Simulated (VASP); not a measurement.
# AlIn2Sb3 (P-4m2) in VASP: single point with PBE

Aim: the single point of AlIn2Sb3 with PBE.

All numbers are computed with VASP 6.6.1; they aren't measurements. Logs are shortened: lines on timing, memory, paths and dates and some standing lists are left out, and cuts for length are marked.

### Step 1. The cell of the first run

The structure is tetragonal, space group P-4m2 (No. 115). The conventional cell has a = 4.125 Å, b = 4.125 Å, c = 9.100 Å, α = 90.00°, β = 90.00°, γ = 90.00°. Al (site symmetry -4m2) has 4 Sb at 2.92 Å and 4 In at 3.14 Å within 3.8 Å. Within 4.2 Å of In (site symmetry 2mm) lie 7 Sb at 3.12 to 3.23 Å and 2 Al at 3.14 Å and 4 In at 4.13 Å. Sb (site symmetry 2mm) has 5 In at 3.12 to 3.23 Å and 10 Sb at 3.60 to 4.13 Å and 2 Al at 4.06 Å within 4.2 Å. Sb (site symmetry -4m2) has 4 Al at 2.92 Å and 4 In at 3.14 Å within 3.8 Å.

The cell was generated, and may not be a known phase.

### Step 2. Single point, PBE

Input file INCAR:

```
SYSTEM = AlIn2Sb3
ALGO     = Normal         ! electronic algorithm
EDIFF    = 1E-6           ! SCF threshold, eV
ENCUT    = 500            ! plane-wave cutoff, eV
GGA      = PE             ! functional
GGA_COMPAT= .False.      
ISIF     = 2              ! what is computed and relaxed
ISMEAR   = 0              ! smearing method
LASPH    = .True.         ! aspherical terms in the spheres
LCHARG   = .False.        ! write CHGCAR
LREAL    = .False.        ! projectors in reciprocal space
LWAVE    = .False.        ! write WAVECAR
NBANDS   = 31             ! bands
NELM     = 120            ! most SCF steps
PREC     = Accurate       ! precision mode
SIGMA    = 0.1            ! smearing width, eV
```

Input file KPOINTS:

```
k-points
0
Gamma
  4 4 2
  0 0 0
```

Input file POSCAR:

```
AlIn2Sb3
1.0
    4.1250905700      0.0000000000      0.0000000000
    0.0000000000      4.1250905700      0.0000000000
    0.0000000000      0.0000000000      9.1003430300
Al In Sb
1 2 3
Direct
    0.5000000000      0.5000000000      0.0000000000
    0.5000000000      0.0000000000      0.7391930200
    0.0000000000      0.5000000000      0.2608069800
    0.5000000000      0.0000000000      0.3837740100
    0.0000000000      0.5000000000      0.6162259900
    0.0000000000      0.0000000000      0.0000000000
```

Potentials or basis: VASP PAW PBE potentials, release 64 (Al, In_d, Sb).

Started as:

```sh
$ cat potpaw_PBE.64/Al/POTCAR potpaw_PBE.64/In_d/POTCAR potpaw_PBE.64/Sb/POTCAR > POTCAR
$ mpirun -np 1 vasp_std > vasp.out
```

OUTCAR:

```text
SYSTEM = AlIn2Sb3
   EDIFF = 1E-6
   ENCUT = 500
   GGA = PE
   ISIF = 2
   ISMEAR = 0
   LASPH = .True.
   LREAL = .False.
   NELM = 120
   PREC = Accurate

 ion  position               nearest neighbor table
   1  0.500  0.500  0.000-   6 2.92   6 2.92   6 2.92   6 2.92   3 3.14   3 3.14   2 3.14   2 3.14

   2  0.500  0.000  0.739-   5 3.12   5 3.12   5 3.12   5 3.12   1 3.14   6 3.14   6 3.14   1 3.14
                             4 3.23
   3  0.000  0.500  0.261-   4 3.12   4 3.12   4 3.12   4 3.12   6 3.14   1 3.14   6 3.14   1 3.14
                             5 3.23
   4  0.500  0.000  0.384-   3 3.12   3 3.12   3 3.12   3 3.12   2 3.23   5 3.60   5 3.60   5 3.60
                             5 3.60
   5  0.000  0.500  0.616-   2 3.12   2 3.12   2 3.12   2 3.12   3 3.23   4 3.60   4 3.60   4 3.60
                             4 3.60
   6  0.000  0.000  0.000-   1 2.92   1 2.92   1 2.92   1 2.92   3 3.14   3 3.14   2 3.14   2 3.14

  LATTYP: Found a simple tetragonal cell.
 ALAT       =     4.1250905700
 C/A-ratio  =     2.2060953270

  Lattice vectors:

 A1 = (   4.1250905700,   0.0000000000,   0.0000000000)
 A2 = (   0.0000000000,   4.1250905700,   0.0000000000)
 A3 = (   0.0000000000,   0.0000000000,   9.1003430300)

Analysis of symmetry for initial positions (statically):
=====================================================================
 Subroutine PRICEL returns:
 Original cell was already a primitive cell.

 Routine SETGRP: Setting up the symmetry group for a
 simple tetragonal supercell.

 Subroutine GETGRP returns: Found  8 space group operations
 (whereof  8 operations were pure point group operations)
 out of a pool of 16 trial point group operations.

The static configuration has the point symmetry D_2d.

Analysis of symmetry for dynamics (positions and initial velocities):
=====================================================================
 Subroutine PRICEL returns:
 Original cell was already a primitive cell.

 Routine SETGRP: Setting up the symmetry group for a
 simple tetragonal supercell.

 Subroutine GETGRP returns: Found  8 space group operations
 (whereof  8 operations were pure point group operations)
 out of a pool of 16 trial point group operations.

The dynamic configuration has the point symmetry D_2d.

 Subroutine INISYM returns: Found  8 space group operations
 (whereof  8 operations are pure point group operations),
 and found     1 'primitive' translations

----------------------------------------------------------------------------------------

                                     Primitive cell

  volume of cell :     154.8548

  direct lattice vectors                    reciprocal lattice vectors
     4.125090570  0.000000000  0.000000000     0.242418920  0.000000000  0.000000000
     0.000000000  4.125090570  0.000000000     0.000000000  0.242418920  0.000000000
     0.000000000  0.000000000  9.100343030     0.000000000  0.000000000  0.109885968

  length of vectors
     4.125090570  4.125090570  9.100343030     0.242418920  0.242418920  0.109885968

  position of ions in fractional coordinates (direct lattice)
     0.500000000  0.500000000  0.000000000
     0.500000000  0.000000000  0.739193020
     0.000000000  0.500000000  0.260806980
     0.500000000  0.000000000  0.383774010
     0.000000000  0.500000000  0.616225990
     0.000000000  0.000000000  0.000000000

  ion indices of the primitive-cell ions
   primitive index   ion index
                 1           1
                 2           2
                 3           3
                 4           4
                 5           5
                 6           6

----------------------------------------------------------------------------------------

 KPOINTS: k-points

Automatic generation of k-mesh.
 Grid dimensions read from file:
 generate k-points for:    4    4    2

 Generating k-lattice:

  Cartesian coordinates                     Fractional coordinates (reciprocal lattice)
     0.060604730  0.000000000  0.000000000     0.250000000  0.000000000  0.000000000
     0.000000000  0.060604730  0.000000000     0.000000000  0.250000000  0.000000000
     0.000000000  0.000000000  0.054942984     0.000000000  0.000000000  0.500000000

  Length of vectors
     0.060604730  0.060604730  0.054942984

  Shift w.r.t. Gamma in fractional coordinates (k-lattice)
     0.000000000  0.000000000  0.000000000

 Subroutine IBZKPT returns following result:
 ===========================================

 Found     12 irreducible k-points:

 Following reciprocal coordinates:
            Coordinates               Weight
  0.000000  0.000000  0.000000      1.000000
  0.250000  0.000000  0.000000      4.000000
  0.500000  0.000000  0.000000      2.000000
  0.250000  0.250000  0.000000      4.000000
  0.500000  0.250000  0.000000      4.000000
  0.500000  0.500000  0.000000      1.000000
  0.000000  0.000000  0.500000      1.000000
  0.250000  0.000000  0.500000      4.000000
  0.500000  0.000000  0.500000      2.000000
  0.250000  0.250000  0.500000      4.000000
  0.500000  0.250000  0.500000      4.000000
  0.500000  0.500000  0.500000      1.000000
   k-points           NKPTS =     12   k-points in BZ     NKDIM =     12   number of bands    NBANDS=     31
   number of dos      NEDOS =    301   number of ions     NIONS =      6
   total plane-waves  NPLWV =  63000
   dimension x,y,z NGX =    30 NGY =   30 NGZ =   70
   dimension x,y,z NGXF=    60 NGYF=   60 NGZF=  140
   ions per type =               1   2   3
   NGX,Y,Z   is equivalent  to a cutoff of  12.09, 12.09, 12.79 a.u.
   NGXF,Y,Z  is equivalent  to a cutoff of  24.18, 24.18, 25.58 a.u.
 SYSTEM =  AlIn2Sb3
   PREC   = accura    normal or accurate (medium, high low for compatibility)
   ISTART =      0    job   : 0-new  1-cont  2-samecut
   ICHARG =      2    charge: 1-file 2-atom 10-const
   ISPIN  =      1    spin polarized calculation?
   LNONCOLLINEAR =      F non collinear calculations
   LSORBIT =      F    spin-orbit coupling
   LASPH  =      T    aspherical Exc in radial PAW
   ENCUT  =  500.0 eV  36.75 Ry    6.06 a.u.   7.52  7.52 16.59*2*pi/ulx,y,z
   NELM   =    120;   NELMIN=  2; NELMDL= -5     # of ELM steps
   EDIFF  = 0.1E-05   stopping-criterion for ELM
   LREAL  =      F    real-space projection
   EDIFFG = 0.1E-04   stopping-criterion for IOM
   NSW    =      0    number of steps for IOM
   IBRION =     -1    ionic relax: 0-MD 1-quasi-New 2-CG
   NFREE  =      0    steps in history (QN), initial steepest desc. (CG)
   ISIF   =      2    stress and relaxation
   ISYM   =      2    0-nonsym 1-usesym 2-fastsym
   POTIM  = 0.5000    time-step for ionic-motion
   TEBEG  =    0.0;   TEEND  =   0.0 temperature during run
   PSTRESS=    0.0 pullay stress
   NELECT =      44.0000    total number of electrons
   NUPDOWN=      -1.0000    fix difference up-down
   EMIN   =  10.00;   EMAX   =-10.00  energy-range for DOS
   EFERMI =   0.00;   METHOD = LEGACY
   ISMEAR =     0;   SIGMA  =   0.10  broadening in eV -4-tet -1-fermi 0-gaus
   EFERMI_NEDOS =   21; number of points for ismear=-14 and -15
   IALGO  =     38    algorithm
   IMIX   =      4    mixing-type and parameters
     AMIX     =   0.40;   BMIX     =  1.00
     AMIX_MAG =   1.60;   BMIX_MAG =  1.00
  volume/ion in A,a.u.               =      25.81       174.17
  Fermi-wavevector in a.u.,A,eV,Ry     =   1.076261  2.033838 15.760133  1.158337
  Thomas-Fermi vector in A             =   2.212140
   LORBIT       =      0    0 simple, 1 ext, 2 COOP (PROOUT), +10 PAW based schemes
   GGA     = PE    functional components
   LHFCALC =     F    Hartree Fock is set to
   AEXX    =    0.0000 exact exchange contribution
   IVDW    =     0    specifies the selected vdW correction
   LEPSILON=     F    determine dielectric tensor
   LRPA    =     F    only Hartree local field effects (RPA)
 non-spin polarized calculation
 Gauss-broadening in eV      SIGMA  =   0.10
  energy-cutoff  :      500.00
  volume of cell :      154.85
 maximum number of plane-waves:      3962
   NGX = 15   NGY = 15   NGZ = 33

 number of electron      43.9999997 magnetization

 Free energy of the ion-electron system (eV)
  ---------------------------------------------------
  ext. energy  EPLUGINS =         0.00000000
  ---------------------------------------------------
  free energy    TOTEN  =       -19.83533201 eV

  energy without entropy =      -19.80448984  energy(sigma->0) =      -19.81991093

 E-fermi :   7.7176     XC(G=0): -10.0452

 val. band max:        7.6893542338   @ k =   0.2500   0.0000   0.0000
 cond. band min:       7.7195874813   @ k =   0.5000   0.5000   0.5000
 fundamental gap:      0.0302332476
 Fermi energy:         7.7175603397

 k-point     1 :       0.0000    0.0000    0.0000
  band No.  band energies     occupation
      1      -6.8923      2.00000
      2      -6.8923      2.00000
      3      -6.8765      2.00000
      4      -6.8735      2.00000
      5      -6.8585      2.00000
      6      -6.8585      2.00000
[... 23 lines left out ...]
     30      12.4621      0.00000
     31      13.1752      0.00000

 k-point     2 :       0.2500    0.0000    0.0000
  band No.  band energies     occupation
      1      -6.8917      2.00000
      2      -6.8835      2.00000
      3      -6.8741      2.00000
      4      -6.8683      2.00000
      5      -6.8556      2.00000
      6      -6.8509      2.00000
[... 23 lines left out ...]
     30      12.3545      0.00000
     31      12.6293      0.00000

 k-point     3 :       0.5000    0.0000    0.0000
  band No.  band energies     occupation
      1      -6.9084      2.00000
      2      -6.8902      2.00000
      3      -6.8761      2.00000
      4      -6.8736      2.00000
      5      -6.8606      2.00000
      6      -6.8605      2.00000
[... 295 lines left out ...]
     30      12.5389      0.00000
     31      13.0154      0.00000

 k-point    12 :       0.5000    0.5000    0.5000
  band No.  band energies     occupation
      1      -6.9313      2.00000
      2      -6.9313      2.00000
      3      -6.9020      2.00000
      4      -6.8869      2.00000
      5      -6.8771      2.00000
      6      -6.8740      2.00000
[... 23 lines left out ...]
     30      13.5484      0.00000
     31      13.7649      0.00000

------------------------ aborting loop because EDIFF is reached ----------------------------------------

  FORCE on cell =-STRESS in cart. coord.  units (eV):
  Direction    XX          YY          ZZ          XY          YZ          ZX
  --------------------------------------------------------------------------------------
  -------------------------------------------------------------------------------------
  Total        1.7637686      1.7637686      3.1128232      0.0000000     -0.0000000      0.0000000
  in kB       18.2485116     18.2485116     32.2062600      0.0000000     -0.0000000      0.0000000
  external PRESSURE =      22.9010944 kB  Pullay stress =       0.0000000 kB

 VOLUME and BASIS-vectors are now :
 -----------------------------------------------------------------------------
  energy-cutoff  :      500.00
  volume of cell :      154.85
      direct lattice vectors                 reciprocal lattice vectors
     4.125090570  0.000000000  0.000000000     0.242418920  0.000000000  0.000000000
     0.000000000  4.125090570  0.000000000     0.000000000  0.242418920  0.000000000
     0.000000000  0.000000000  9.100343030     0.000000000  0.000000000  0.109885968

 POSITION                                       TOTAL-FORCE (eV/Angst)
 -----------------------------------------------------------------------------------
      2.06255      2.06255      0.00000        -0.000000     -0.000000      0.000000
      2.06255      0.00000      6.72691         0.000000     -0.000000     -0.182541
      0.00000      2.06255      2.37343        -0.000000     -0.000000      0.182541
      2.06255      0.00000      3.49248        -0.000000     -0.000000      0.197642
      0.00000      2.06255      5.60787        -0.000000      0.000000     -0.197642
      0.00000      0.00000      0.00000        -0.000000      0.000000      0.000000
 -----------------------------------------------------------------------------------
    total drift:                                0.000000      0.000000     -0.000000

  FREE ENERGIE OF THE ION-ELECTRON SYSTEM (eV)
  ---------------------------------------------------
  free  energy   TOTEN  =       -19.8353320085 eV

  energy  without entropy=      -19.8044898417  energy(sigma->0) =      -19.81991093
```

It took 2.2 min on 1 thread of Intel Xeon (Emerald Rapids), shared host; peak memory 0.26 GiB.

Results:

| Property | Result |
| --- | --- |
| Free energy | -19.8353 eV |
| Pressure | 2.3 GPa |
| Largest force | 0.198 eV/Å |
| Band gap on the k mesh | zero (bands 22 and 23 overlap by 2.01 eV) |

Forces on the atoms (eV/Å):
```
Al   0.000  0.000  0.000
In   0.000  0.000 -0.183
In   0.000  0.000  0.183
Sb   0.000  0.000  0.198
Sb   0.000  0.000 -0.198
Sb   0.000  0.000  0.000
```

Stress tensor (GPa, compression positive):
```
1.82 0.00 0.00
0.00 1.82 0.00
0.00 0.00 3.22
```

Levels at points of the mesh, in eV from the Fermi level:
| k point | band 18 | band 19 | band 20 | band 21 | band 22 | band 23 | band 24 | band 25 |
| --- | --- | --- | --- | --- | --- | --- | --- | --- |
| (0.00, 0.00, 0.00) | -1.76 | -1.59 | -1.17 | -1.17 | -0.71 | -0.22 | -0.22 | 1.13 |
| (0.50, 0.00, 0.00) | -1.35 | -1.04 | -0.94 | -0.82 | 0.08 | 0.36 | 1.43 | 1.47 |
| (0.50, 0.50, 0.00) | -3.73 | -3.68 | -3.68 | -3.47 | -3.24 | 0.26 | 0.26 | 0.28 |
| (0.00, 0.00, 0.50) | -1.89 | -1.89 | -1.82 | -1.16 | 0.46 | 0.46 | 0.49 | 2.06 |
| (0.50, 0.00, 0.50) | -3.08 | -0.75 | 0.15 | 0.19 | 0.68 | 1.14 | 1.21 | 1.37 |
| (0.50, 0.50, 0.50) | -4.71 | -2.94 | -2.94 | -2.39 | -1.81 | -1.33 | -1.25 | -1.25 |

Caveat: the k points lie up to 0.38 Å⁻¹ apart, too coarse for converged energies and pressures of a metal; spin-orbit coupling is left out, which moves the levels of the heavy elements.

The gap in the log of VASP goes by the Fermi energy; the results here count the filled bands.